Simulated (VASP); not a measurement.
# Au2S3 (P6/mmm) in VASP: single point with PBE

Aim: the single point of Au2S3 with PBE.

All numbers are computed with VASP 6.6.1; they aren't measurements. Logs are shortened: lines on timing, memory, paths and dates and some standing lists are left out, and cuts for length are marked.

**1. The cell of the first run**

It takes space group P6/mmm (No. 191, hexagonal). The conventional cell has a = 5.062 Å, b = 5.062 Å, c = 5.482 Å, α = 90.00°, β = 90.00°, γ = 120.00°. S (site symmetry mmm) has 4 S at 2.53 Å and 4 Au at 2.90 Å within 3.3 Å. Au (site symmetry 6mm) has 2 Au at 2.66 to 2.82 Å and 6 S at 2.90 Å within 3.5 Å.

**2. Single point, PBE**

POSCAR reads:

```
Au2S3
1.0
    5.0618818617      0.0000000000      0.0000000000
   -2.5309409309      4.3837182832      0.0000000000
    0.0000000000      0.0000000000      5.4817885260
S Au
3 2
Direct
    0.5000000000      0.0000000000      0.5000000000
    0.0000000000      0.5000000000      0.5000000000
    0.5000000000      0.5000000000      0.5000000000
    0.0000000000      0.0000000000      0.7575239658
    0.0000000000      0.0000000000      0.2424760342
```

INCAR.step1 reads:

```
PREC = Accurate
ENCUT = 520
EDIFF = 1E-6
ISMEAR = 0
SIGMA = 0.1
LREAL = F
LASPH = T
NELM = 100
ALGO = Normal
ISIF = 2
LWAVE = F
LCHARG = T
LMAXMIX = 4
GGA = PE
NBANDS = 28
```

KPOINTS.step1 reads:

```
Automatic mesh
0
Gamma
  12 12 8
```

INCAR.step2 reads:

```
PREC = Accurate
ENCUT = 520
EDIFF = 1E-6
ISMEAR = -5
SIGMA = 0.1
LREAL = F
LASPH = T
NELM = 100
ALGO = Normal
ISIF = 2
LWAVE = F
LCHARG = F
LMAXMIX = 4
GGA = PE
LORBIT = 10
NBANDS = 28
NEDOS = 1001
ICHARG = 11
```

KPOINTS.step2 reads:

```
Automatic mesh
0
Gamma
  18 18 12
```

Potentials or basis: VASP PAW PBE potentials, release 64 (S, Au).

Command:

```sh
> cat potpaw_PBE.64/S/POTCAR potpaw_PBE.64/Au/POTCAR > POTCAR
> cp INCAR.step1 INCAR
> cp KPOINTS.step1 KPOINTS
> mpirun -np 1 vasp_std > vasp.out
> cp INCAR.step2 INCAR
> cp KPOINTS.step2 KPOINTS
> mpirun -np 1 vasp_std > vasp.out
```

OUTCAR:

```text
PREC = Accurate
   ENCUT = 520
   EDIFF = 1E-6
   ISMEAR = -5
   LREAL = F
   LASPH = T
   NELM = 100
   ISIF = 2
   GGA = PE
   LORBIT = 10
   ICHARG = 11

 ion  position               nearest neighbor table
   1  0.500  0.000  0.500-   2 2.53   2 2.53   3 2.53   3 2.53   4 2.90   4 2.90   5 2.90   5 2.90

   2  0.000  0.500  0.500-   1 2.53   1 2.53   3 2.53   3 2.53   4 2.90   5 2.90   4 2.90   5 2.90

   3  0.500  0.500  0.500-   2 2.53   2 2.53   1 2.53   1 2.53   4 2.90   5 2.90   4 2.90   5 2.90

   4  0.000  0.000  0.758-   5 2.66   5 2.82   3 2.90   3 2.90   1 2.90   1 2.90   2 2.90   2 2.90

   5  0.000  0.000  0.242-   4 2.66   4 2.82   3 2.90   3 2.90   1 2.90   1 2.90   2 2.90   2 2.90

  LATTYP: Found a hexagonal cell.
 ALAT       =     5.0618818617
 C/A-ratio  =     1.0829546552

  Lattice vectors:

 A1 = (   5.0618818617,   0.0000000000,   0.0000000000)
 A2 = (  -2.5309409309,   4.3837182832,   0.0000000000)
 A3 = (   0.0000000000,   0.0000000000,   5.4817885260)

Analysis of symmetry for initial positions (statically):
=====================================================================
 Subroutine PRICEL returns:
 Original cell was already a primitive cell.

 Routine SETGRP: Setting up the symmetry group for a
 hexagonal supercell.

 Subroutine GETGRP returns: Found 24 space group operations
 (whereof 24 operations were pure point group operations)
 out of a pool of 24 trial point group operations.

The static configuration has the point symmetry D_6h.

Analysis of symmetry for dynamics (positions and initial velocities):
=====================================================================
 Subroutine PRICEL returns:
 Original cell was already a primitive cell.

 Routine SETGRP: Setting up the symmetry group for a
 hexagonal supercell.

 Subroutine GETGRP returns: Found 24 space group operations
 (whereof 24 operations were pure point group operations)
 out of a pool of 24 trial point group operations.

The dynamic configuration has the point symmetry D_6h.

 Subroutine INISYM returns: Found 24 space group operations
 (whereof 24 operations are pure point group operations),
 and found     1 'primitive' translations

----------------------------------------------------------------------------------------

                                     Primitive cell

  volume of cell :     121.6401

  direct lattice vectors                    reciprocal lattice vectors
     5.061881862  0.000000000  0.000000000     0.197554986  0.114058424  0.000000000
    -2.530940931  4.383718283  0.000000000     0.000000000  0.228116849  0.000000000
     0.000000000  0.000000000  5.481788526     0.000000000  0.000000000  0.182422214

  length of vectors
     5.061881862  5.061881862  5.481788526     0.228116849  0.228116849  0.182422214

  position of ions in fractional coordinates (direct lattice)
     0.500000000  0.000000000  0.500000000
     1.000000000  0.500000000  0.500000000
     0.500000000  0.500000000  0.500000000
     0.000000000  0.000000000  0.757523966
     0.000000000  0.000000000  0.242476034

  ion indices of the primitive-cell ions
   primitive index   ion index
                 1           1
                 2           2
                 3           3
                 4           4
                 5           5

----------------------------------------------------------------------------------------

 KPOINTS: Automatic mesh

Automatic generation of k-mesh.
 Grid dimensions read from file:
 generate k-points for:   18   18   12

 Generating k-lattice:

  Cartesian coordinates                     Fractional coordinates (reciprocal lattice)
     0.010975277  0.006336579  0.000000000     0.055555556  0.000000000  0.000000000
     0.000000000  0.012673158  0.000000000     0.000000000  0.055555556  0.000000000
     0.000000000  0.000000000  0.015201851     0.000000000  0.000000000  0.083333333

  Length of vectors
     0.012673158  0.012673158  0.015201851

  Shift w.r.t. Gamma in fractional coordinates (k-lattice)
     0.000000000  0.000000000  0.000000000

 TETIRR: Found   3954 inequivalent tetrahedra from    23328

 Subroutine IBZKPT returns following result:
 ===========================================

 Found    259 irreducible k-points:

 Following reciprocal coordinates:
            Coordinates               Weight
  0.000000  0.000000  0.000000      1.000000
  0.055556  0.000000  0.000000      6.000000
  0.111111  0.000000  0.000000      6.000000
  0.166667 -0.000000  0.000000      6.000000
  0.222222 -0.000000  0.000000      6.000000
  0.277778  0.000000  0.000000      6.000000
[... 16 lines left out ...]
  0.333333  0.111111  0.000000     12.000000
  0.388889  0.111111  0.000000     12.000000
 [... further k-points ...]
   k-points           NKPTS =    259   k-points in BZ     NKDIM =    259   number of bands    NBANDS=     28
   number of dos      NEDOS =   1001   number of ions     NIONS =      5
   total plane-waves  NPLWV =  67200
   dimension x,y,z NGX =    40 NGY =   40 NGZ =   42
   dimension x,y,z NGXF=    80 NGYF=   80 NGZF=   84
   ions per type =               3   2
   NGX,Y,Z   is equivalent  to a cutoff of  13.14, 13.14, 12.74 a.u.
   NGXF,Y,Z  is equivalent  to a cutoff of  26.27, 26.27, 25.47 a.u.
 SYSTEM =  unknown system
   PREC   = accura    normal or accurate (medium, high low for compatibility)
   ISTART =      0    job   : 0-new  1-cont  2-samecut
   ICHARG =     11    charge: 1-file 2-atom 10-const
   ISPIN  =      1    spin polarized calculation?
   LNONCOLLINEAR =      F non collinear calculations
   LSORBIT =      F    spin-orbit coupling
   LASPH  =      T    aspherical Exc in radial PAW
   ENCUT  =  520.0 eV  38.22 Ry    6.18 a.u.   9.41  9.41 10.19*2*pi/ulx,y,z
   NELM   =    100;   NELMIN=  2; NELMDL=  0     # of ELM steps
   EDIFF  = 0.1E-05   stopping-criterion for ELM
   LREAL  =      F    real-space projection
   EDIFFG = 0.1E-04   stopping-criterion for IOM
   NSW    =      0    number of steps for IOM
   IBRION =     -1    ionic relax: 0-MD 1-quasi-New 2-CG
   NFREE  =      0    steps in history (QN), initial steepest desc. (CG)
   ISIF   =      2    stress and relaxation
   ISYM   =      2    0-nonsym 1-usesym 2-fastsym
   POTIM  = 0.5000    time-step for ionic-motion
   TEBEG  =    0.0;   TEEND  =   0.0 temperature during run
   PSTRESS=    0.0 pullay stress
   NELECT =      40.0000    total number of electrons
   NUPDOWN=      -1.0000    fix difference up-down
   EMIN   =  10.00;   EMAX   =-10.00  energy-range for DOS
   EFERMI =   0.00;   METHOD = LEGACY
   ISMEAR =    -5;   SIGMA  =   0.10  broadening in eV -4-tet -1-fermi 0-gaus
   EFERMI_NEDOS =   21; number of points for ismear=-14 and -15
   IALGO  =     38    algorithm
   IMIX   =      4    mixing-type and parameters
     AMIX     =   0.40;   BMIX     =  1.00
     AMIX_MAG =   1.60;   BMIX_MAG =  1.00
  volume/ion in A,a.u.               =      24.33       164.17
  Fermi-wavevector in a.u.,A,eV,Ry     =   1.129976  2.135345 17.372539  1.276846
  Thomas-Fermi vector in A             =   2.266671
   LORBIT       =     10    0 simple, 1 ext, 2 COOP (PROOUT), +10 PAW based schemes
   GGA     = PE    functional components
   LHFCALC =     F    Hartree Fock is set to
   AEXX    =    0.0000 exact exchange contribution
   IVDW    =     0    specifies the selected vdW correction
   LEPSILON=     F    determine dielectric tensor
   LRPA    =     F    only Hartree local field effects (RPA)
 non-spin polarized calculation
 Fermi weights with tetrahedron method with Bloechl corrections
  energy-cutoff  :      520.00
  volume of cell :      121.64
 maximum number of plane-waves:      3304
 NGX is ok and might be reduce to    40

 number of electron      40.0000008 magnetization

 Free energy of the ion-electron system (eV)
  ---------------------------------------------------
  ext. energy  EPLUGINS =         0.00000000
  ---------------------------------------------------
  free energy    TOTEN  =       -14.49895374 eV

  energy without entropy =      -14.49895374  energy(sigma->0) =      -14.49895374

 E-fermi :   3.5428     XC(G=0):  -9.1403

 val. band max:        3.5950416770   @ k =   0.3889   0.2222   0.3333
 cond. band min:       3.5409559076   @ k =   0.3889   0.0556   0.4167
 fundamental gap:     -0.0540857694
 Fermi energy:         3.5427662458

 k-point     1 :       0.0000    0.0000    0.0000
  band No.  band energies     occupation
      1     -12.0930      2.00000
      2      -7.6342      2.00000
      3      -7.6342      2.00000
      4      -3.9658      2.00000
      5      -2.8362      2.00000
      6      -2.8362      2.00000
[... 20 lines left out ...]
     27       9.5919      0.00000
     28       9.6334      0.00000

 k-point     2 :       0.0556    0.0000    0.0000
  band No.  band energies     occupation
      1     -12.0751      2.00000
      2      -7.7179      2.00000
      3      -7.6431      2.00000
      4      -3.8728      2.00000
      5      -2.8523      2.00000
      6      -2.7999      2.00000
[... 20 lines left out ...]
     27       9.6940      0.00000
     28       9.9494      0.00000

 k-point     3 :       0.1111    0.0000    0.0000
  band No.  band energies     occupation
      1     -12.0216      2.00000
      2      -7.9433      2.00000
      3      -7.6682      2.00000
      4      -3.6408      2.00000
      5      -2.8684      2.00000
      6      -2.6933      2.00000
[... 616 lines left out ...]
      3      -7.9512      2.00000
      4      -3.3366      2.00000
      5      -1.8643      2.00000
      6      -1.2213      2.00000
[... 20 lines left out ...]
     27       9.7100      0.00000
     28      11.2812      0.00000

 k-point    24 :       0.3889    0.1111    0.0000
  band No.  band energies     occupation
      1     -11.0775      2.00000
      2      -9.9567      2.00000
      3      -7.9775      2.00000
      4      -3.3729      2.00000
      5      -1.6458      2.00000
      6      -1.0495      2.00000
[... 20 lines left out ...]
     27       9.5986      0.00000
     28      11.6183      0.00000

 [... further k-points ...]

------------------------ aborting loop because EDIFF is reached ----------------------------------------

  FORCE on cell =-STRESS in cart. coord.  units (eV):
  Direction    XX          YY          ZZ          XY          YZ          ZX
  --------------------------------------------------------------------------------------
  -------------------------------------------------------------------------------------
  Total       -0.1620183     -0.1620183     -0.2521902      0.0000000      0.0000000      0.0000000
  in kB       -2.1340166     -2.1340166     -3.3217109      0.0000000      0.0000000      0.0000000
  external PRESSURE =      -2.5299147 kB  Pullay stress =       0.0000000 kB

 VOLUME and BASIS-vectors are now :
 -----------------------------------------------------------------------------
  energy-cutoff  :      520.00
  volume of cell :      121.64
      direct lattice vectors                 reciprocal lattice vectors
     5.061881862  0.000000000  0.000000000     0.197554986  0.114058424  0.000000000
    -2.530940931  4.383718283  0.000000000     0.000000000  0.228116849  0.000000000
     0.000000000  0.000000000  5.481788526     0.000000000  0.000000000  0.182422214

 POSITION                                       TOTAL-FORCE (eV/Angst)
 -----------------------------------------------------------------------------------
      2.53094      0.00000      2.74089        -0.000000      0.000000      0.000000
     -1.26547      2.19186      2.74089        -0.000000      0.000000      0.000000
      1.26547      2.19186      2.74089        -0.000000      0.000000      0.000000
      0.00000      0.00000      4.15259         0.000000      0.000000     -0.015994
      0.00000      0.00000      1.32920        -0.000000     -0.000000      0.015994
 -----------------------------------------------------------------------------------
    total drift:                                0.000000      0.000000     -0.000000

  FREE ENERGIE OF THE ION-ELECTRON SYSTEM (eV)
  ---------------------------------------------------
  free  energy   TOTEN  =       -14.4989537351 eV

  energy  without entropy=      -14.4989537351  energy(sigma->0) =      -14.49895374

 total charge

# of ion       s       p       d       tot
------------------------------------------
    1        1.431   2.070   0.000   3.501
    2        1.431   2.070   0.000   3.501
    3        1.431   2.070   0.000   3.501
    4        0.533   0.197   8.815   9.546
    5        0.533   0.197   8.815   9.546
--------------------------------------------------
tot          5.358   6.606  17.631  29.595
```

Run time: 5.7 min. Hardware: 1 thread of Intel Xeon 6975P-C (Granite Rapids), shared host; peak memory 0.77 GiB.

What came out:

| Quantity | Value |
| --- | --- |
| Valence electrons inside the program's atomic spheres | S 3.50; Au 9.55 |

Caveat: spin-orbit coupling is left out, which moves the levels of the heavy elements.
